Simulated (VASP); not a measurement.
# Mo (Im-3m) in VASP: single point with PBE

Aim: the single point of Mo with PBE.

Everything below comes from runs of VASP 6.6.1. Logs are shortened: lines on timing, memory, paths and dates and some standing lists are left out, and cuts for length are marked.

## 1. The cell of the first run

The structure is cubic, space group Im-3m (No. 229). Conventional cell: a = 3.160 Å, b = 3.160 Å, c = 3.160 Å, α = 90.00°, β = 90.00°, γ = 90.00°. Within 3.6 Å of Mo (site symmetry m-3m) lie 14 Mo at 2.74 to 3.16 Å.

## 2. Single point, PBE

The input, INCAR:

```
PREC = Accurate
ENCUT = 500
EDIFF = 1E-6
ISMEAR = 0
SIGMA = 0.1
LREAL = F
LASPH = T
NELM = 120
ALGO = Normal
ISIF = 2
LWAVE = F
LCHARG = F
GGA = PE
NBANDS = 13
GGA_COMPAT = F
```

The input, KPOINTS:

```
regular mesh
0
Gamma
  18 18 18
```

The input, POSCAR:

```
Mo
1.0
   -1.5802450015      1.5802450015      1.5802450015
    1.5802450015     -1.5802450015      1.5802450015
    1.5802450015      1.5802450015     -1.5802450015
Mo
1
Direct
    0.0000000000      0.0000000000      0.0000000000
```

Potentials or basis: VASP PAW PBE potentials, release 64 (Mo_sv).

Started as:

```console
$ cat potpaw_PBE.64/Mo_sv/POTCAR > POTCAR
$ mpirun -np 1 vasp_std > vasp.out
```

OUTCAR:

```text
PREC = Accurate
   ENCUT = 500
   EDIFF = 1E-6
   ISMEAR = 0
   LREAL = F
   LASPH = T
   NELM = 120
   ISIF = 2
   GGA = PE

 ion  position               nearest neighbor table
   1  0.000  0.000  0.000-

  LATTYP: Found a body centered cubic cell.
 ALAT       =     3.1604900030

  Lattice vectors:

 A1 = (  -1.5802450015,   1.5802450015,   1.5802450015)
 A2 = (   1.5802450015,  -1.5802450015,   1.5802450015)
 A3 = (   1.5802450015,   1.5802450015,  -1.5802450015)

Analysis of symmetry for initial positions (statically):
=====================================================================
 Subroutine PRICEL returns:
 Original cell was already a primitive cell.

 Routine SETGRP: Setting up the symmetry group for a
 body centered cubic supercell.

 Subroutine GETGRP returns: Found 48 space group operations
 (whereof 48 operations were pure point group operations)
 out of a pool of 48 trial point group operations.

The static configuration has the point symmetry O_h .

Analysis of symmetry for dynamics (positions and initial velocities):
=====================================================================
 Subroutine PRICEL returns:
 Original cell was already a primitive cell.

 Routine SETGRP: Setting up the symmetry group for a
 body centered cubic supercell.

 Subroutine GETGRP returns: Found 48 space group operations
 (whereof 48 operations were pure point group operations)
 out of a pool of 48 trial point group operations.

The dynamic configuration has the point symmetry O_h .

 Subroutine INISYM returns: Found 48 space group operations
 (whereof 48 operations are pure point group operations),
 and found     1 'primitive' translations

----------------------------------------------------------------------------------------

                                     Primitive cell

  volume of cell :      15.7846

  direct lattice vectors                    reciprocal lattice vectors
    -1.580245002  1.580245002  1.580245002     0.000000000  0.316406633  0.316406633
     1.580245002 -1.580245002  1.580245002     0.316406633  0.000000000  0.316406633
     1.580245002  1.580245002 -1.580245002     0.316406633  0.316406633  0.000000000

  length of vectors
     2.737064631  2.737064631  2.737064631     0.447466551  0.447466551  0.447466551

  position of ions in fractional coordinates (direct lattice)
     0.000000000  0.000000000  0.000000000

  ion indices of the primitive-cell ions
   primitive index   ion index
                 1           1

----------------------------------------------------------------------------------------

 KPOINTS: regular mesh

Automatic generation of k-mesh.
 Grid dimensions read from file:
 generate k-points for:   18   18   18

 Generating k-lattice:

  Cartesian coordinates                     Fractional coordinates (reciprocal lattice)
     0.000000000  0.017578146  0.017578146     0.055555556  0.000000000  0.000000000
     0.017578146  0.000000000  0.017578146     0.000000000  0.055555556  0.000000000
     0.017578146  0.017578146  0.000000000     0.000000000  0.000000000  0.055555556

  Length of vectors
     0.024859253  0.024859253  0.024859253

  Shift w.r.t. Gamma in fractional coordinates (k-lattice)
     0.000000000  0.000000000  0.000000000

 Subroutine IBZKPT returns following result:
 ===========================================

 Found    195 irreducible k-points:

 Following reciprocal coordinates:
            Coordinates               Weight
  0.000000  0.000000  0.000000      1.000000
  0.055556  0.000000  0.000000     12.000000
  0.111111  0.000000  0.000000     12.000000
  0.166667  0.000000  0.000000     12.000000
  0.222222  0.000000  0.000000     12.000000
  0.277778  0.000000  0.000000     12.000000
[... 16 lines left out ...]
  0.333333  0.111111  0.000000     48.000000
  0.388889  0.111111 -0.000000     48.000000
 [... further k-points ...]
   k-points           NKPTS =    195   k-points in BZ     NKDIM =    195   number of bands    NBANDS=     13
   number of dos      NEDOS =    301   number of ions     NIONS =      1
   total plane-waves  NPLWV =   8000
   dimension x,y,z NGX =    20 NGY =   20 NGZ =   20
   dimension x,y,z NGXF=    40 NGYF=   40 NGZF=   40
   ions per type =               1
   NGX,Y,Z   is equivalent  to a cutoff of  12.15, 12.15, 12.15 a.u.
   NGXF,Y,Z  is equivalent  to a cutoff of  24.30, 24.30, 24.30 a.u.
 SYSTEM =  unknown system
   PREC   = accura    normal or accurate (medium, high low for compatibility)
   ISTART =      0    job   : 0-new  1-cont  2-samecut
   ICHARG =      2    charge: 1-file 2-atom 10-const
   ISPIN  =      1    spin polarized calculation?
   LNONCOLLINEAR =      F non collinear calculations
   LSORBIT =      F    spin-orbit coupling
   LASPH  =      T    aspherical Exc in radial PAW
   ENCUT  =  500.0 eV  36.75 Ry    6.06 a.u.   4.99  4.99  4.99*2*pi/ulx,y,z
   NELM   =    120;   NELMIN=  2; NELMDL= -5     # of ELM steps
   EDIFF  = 0.1E-05   stopping-criterion for ELM
   LREAL  =      F    real-space projection
   EDIFFG = 0.1E-04   stopping-criterion for IOM
   NSW    =      0    number of steps for IOM
   IBRION =     -1    ionic relax: 0-MD 1-quasi-New 2-CG
   NFREE  =      0    steps in history (QN), initial steepest desc. (CG)
   ISIF   =      2    stress and relaxation
   ISYM   =      2    0-nonsym 1-usesym 2-fastsym
   POTIM  = 0.5000    time-step for ionic-motion
   TEBEG  =    0.0;   TEEND  =   0.0 temperature during run
   PSTRESS=    0.0 pullay stress
   NELECT =      14.0000    total number of electrons
   NUPDOWN=      -1.0000    fix difference up-down
   EMIN   =  10.00;   EMAX   =-10.00  energy-range for DOS
   EFERMI =   0.00;   METHOD = LEGACY
   ISMEAR =     0;   SIGMA  =   0.10  broadening in eV -4-tet -1-fermi 0-gaus
   EFERMI_NEDOS =   21; number of points for ismear=-14 and -15
   IALGO  =     38    algorithm
   IMIX   =      4    mixing-type and parameters
     AMIX     =   0.40;   BMIX     =  1.00
     AMIX_MAG =   1.60;   BMIX_MAG =  1.00
  volume/ion in A,a.u.               =      15.78       106.52
  Fermi-wavevector in a.u.,A,eV,Ry     =   1.572919  2.972386 33.661832  2.474075
  Thomas-Fermi vector in A             =   2.674281
   LORBIT       =      0    0 simple, 1 ext, 2 COOP (PROOUT), +10 PAW based schemes
   GGA     = PE    functional components
   LHFCALC =     F    Hartree Fock is set to
   AEXX    =    0.0000 exact exchange contribution
   IVDW    =     0    specifies the selected vdW correction
   LEPSILON=     F    determine dielectric tensor
   LRPA    =     F    only Hartree local field effects (RPA)
 non-spin polarized calculation
 Gauss-broadening in eV      SIGMA  =   0.10
  energy-cutoff  :      500.00
  volume of cell :       15.78
 maximum number of plane-waves:       418
   NGX =  9   NGY =  9   NGZ =  9

 number of electron      14.0000004 magnetization

 Free energy of the ion-electron system (eV)
  ---------------------------------------------------
  ext. energy  EPLUGINS =         0.00000000
  ---------------------------------------------------
  free energy    TOTEN  =       -10.93494888 eV

  energy without entropy =      -10.93229619  energy(sigma->0) =      -10.93362253

 E-fermi :  12.4549     XC(G=0): -13.3357

 val. band max:       12.4352801506   @ k =   0.3889   0.1111  -0.0000
 cond. band min:      12.4586635456   @ k =  -0.3889   0.4444   0.2778
 fundamental gap:      0.0233833949
 Fermi energy:        12.4549011530

 k-point     1 :       0.0000    0.0000    0.0000
  band No.  band energies     occupation
      1     -48.8424      2.00000
      2     -22.1308      2.00000
      3     -22.1308      2.00000
      4     -22.1308      2.00000
      5       5.2339      2.00000
      6      11.0920      2.00000
      7      11.0920      2.00000
      8      11.0920      2.00000
      9      14.0818      0.00000
     10      14.0818      0.00000
     11      27.2545      0.00000
     12      27.2545      0.00000
     13      27.2545      0.00000

 k-point     2 :       0.0556    0.0000    0.0000
  band No.  band energies     occupation
      1     -48.8349      2.00000
      2     -22.1746      2.00000
      3     -22.1444      2.00000
      4     -22.1311      2.00000
      5       5.3696      2.00000
      6      11.0156      2.00000
      7      11.0799      2.00000
      8      11.2186      2.00000
      9      13.9680      0.00000
     10      14.0837      0.00000
     11      27.3564      0.00000
     12      27.4828      0.00000
     13      27.5207      0.00000

 k-point     3 :       0.1111    0.0000    0.0000
  band No.  band energies     occupation
      1     -48.8132      2.00000
      2     -22.2997      2.00000
      3     -22.1832      2.00000
      4     -22.1320      2.00000
      5       5.7574      2.00000
      6      10.8032      2.00000
      7      11.0263      2.00000
      8      11.5932      2.00000
      9      13.7167      0.00000
     10      14.0946      0.00000
     11      27.5989      0.00000
     12      28.1482      0.00000
     13      28.1802      0.00000

 k-point     4 :       0.1667    0.0000    0.0000
  band No.  band energies     occupation
      1     -48.7798      2.00000
      2     -22.4881      2.00000
      3     -22.2421      2.00000
      4     -22.1334      2.00000
      5       6.3306      2.00000
      6      10.4973      2.00000
      7      10.9131      2.00000
      8      12.1998      1.99969
      9      13.5191      0.00000
     10      14.1266      0.00000
     11      27.7645      0.00000
     12      28.8207      0.00000
     13      29.2002      0.00000

 k-point     5 :       0.2222    0.0000    0.0000
  band No.  band energies     occupation
      1     -48.7386      2.00000
      2     -22.7143      2.00000
      3     -22.3137      2.00000
      4     -22.1352      2.00000
      5       6.9461      2.00000
      6      10.1496      2.00000
      7      10.8346      2.00000
      8      13.0097      0.00000
      9      13.5011      0.00000
     10      14.1924      0.00000
     11      27.5223      0.00000
     12      28.8395      0.00000
     13      30.5714      0.00000

 k-point     6 :       0.2778    0.0000    0.0000
  band No.  band energies     occupation
      1     -48.6944      2.00000
      2     -22.9495      2.00000
      3     -22.3889      2.00000
      4     -22.1371      2.00000
      5       7.3681      2.00000
      6       9.8071      2.00000
      7      11.0519      2.00000
      8      13.6481      0.00000
      9      13.9768      0.00000
     10      14.2970      0.00000
     11      26.8050      0.00000
     12      28.0027      0.00000
     13      32.1857      0.00000

 k-point     7 :       0.3333    0.0000    0.0000
  band No.  band energies     occupation
      1     -48.6525      2.00000
      2     -23.1657      2.00000
      3     -22.4587      2.00000
      4     -22.1389      2.00000
      5       7.4558      2.00000
      6       9.5070      2.00000
      7      11.7256      2.00000
      8      13.8773      0.00000
      9      14.4322      0.00000
     10      15.0267      0.00000
     11      25.9081      0.00000
     12      26.7015      0.00000
     13      33.2400      0.00000
[... 193 lines left out ...]
 k-point    20 :       0.1667    0.1111    0.0000
  band No.  band energies     occupation
      1     -48.7225      2.00000
      2     -22.7796      2.00000
      3     -22.3163      2.00000
      4     -22.1849      2.00000
      5       7.2769      2.00000
      6      10.1803      2.00000
      7      10.4211      2.00000
      8      13.2355      0.00000
      9      13.5729      0.00000
     10      14.4392      0.00000
     11      28.0362      0.00000
     12      28.6090      0.00000
     13      30.1375      0.00000

 k-point    21 :       0.2222    0.1111   -0.0000
  band No.  band energies     occupation
      1     -48.6808      2.00000
      2     -22.9801      2.00000
      3     -22.4031      2.00000
      4     -22.1913      2.00000
      5       7.7275      2.00000
      6       9.8451      2.00000
      7      10.5388      2.00000
      8      13.3519      0.00000
      9      14.4993      0.00000
     10      14.7062      0.00000
     11      27.0902      0.00000
     12      28.0289      0.00000
     13      31.2715      0.00000

 k-point    22 :       0.2778    0.1111    0.0000
  band No.  band energies     occupation
      1     -48.6414      2.00000
      2     -23.1633      2.00000
      3     -22.4874      2.00000
      4     -22.1957      2.00000
      5       7.8279      2.00000
      6       9.5668      2.00000
      7      11.0682      2.00000
      8      13.5981      0.00000
      9      14.6877      0.00000
     10      15.7895      0.00000
     11      26.0435      0.00000
     12      26.9358      0.00000
     13      31.4627      0.00000

 k-point    23 :       0.3333    0.1111    0.0000
  band No.  band energies     occupation
      1     -48.6091      2.00000
      2     -23.3097      2.00000
      3     -22.5566      2.00000
      4     -22.1987      2.00000
      5       7.7115      2.00000
      6       9.3621      2.00000
      7      11.8095      2.00000
      8      13.8626      0.00000
      9      14.8536      0.00000
     10      16.8908      0.00000
     11      24.9980      0.00000
     12      25.8347      0.00000
     13      30.2205      0.00000

 k-point    24 :       0.3889    0.1111   -0.0000
  band No.  band energies     occupation
      1     -48.5879      2.00000
      2     -23.4040      2.00000
      3     -22.6019      2.00000
      4     -22.2006      2.00000
      5       7.5796      2.00000
      6       9.2364      2.00000
      7      12.4353      1.21859
      8      13.9819      0.00000
      9      15.1004      0.00000
     10      17.7562      0.00000
     11      24.0205      0.00000
     12      25.1817      0.00000
     13      29.3143      0.00000

 [... further k-points ...]
[... 5 lines left out ...]
  --------------------------------------------------------------------------------------
  -------------------------------------------------------------------------------------
  Total        0.0513698      0.0513698      0.0513698      0.0000000      0.0000000      0.0000000
  in kB        5.2141718      5.2141718      5.2141718      0.0000000      0.0000000      0.0000000
  external PRESSURE =       5.2141718 kB  Pullay stress =       0.0000000 kB

 VOLUME and BASIS-vectors are now :
 -----------------------------------------------------------------------------
  energy-cutoff  :      500.00
  volume of cell :       15.78
      direct lattice vectors                 reciprocal lattice vectors
    -1.580245002  1.580245002  1.580245002     0.000000000  0.316406633  0.316406633
     1.580245002 -1.580245002  1.580245002     0.316406633  0.000000000  0.316406633
     1.580245002  1.580245002 -1.580245002     0.316406633  0.316406633  0.000000000

 POSITION                                       TOTAL-FORCE (eV/Angst)
 -----------------------------------------------------------------------------------
      0.00000      0.00000      0.00000         0.000000      0.000000      0.000000
 -----------------------------------------------------------------------------------
    total drift:                                0.000000     -0.000000      0.000000

  FREE ENERGIE OF THE ION-ELECTRON SYSTEM (eV)
  ---------------------------------------------------
  free  energy   TOTEN  =       -10.9349488823 eV

  energy  without entropy=      -10.9322961852  energy(sigma->0) =      -10.93362253
```

Wall time 16 s (1 thread of Intel Xeon 8481C, shared host); peak memory 0.15 GiB.

What came out:

```
Free energy            : -10.9349 eV
Pressure               : 0.5 GPa
Band gap on the k mesh : zero (bands 7 and 8 overlap by 5.27 eV)
```

The gap in the log of VASP goes by the Fermi energy; the results here count the filled bands.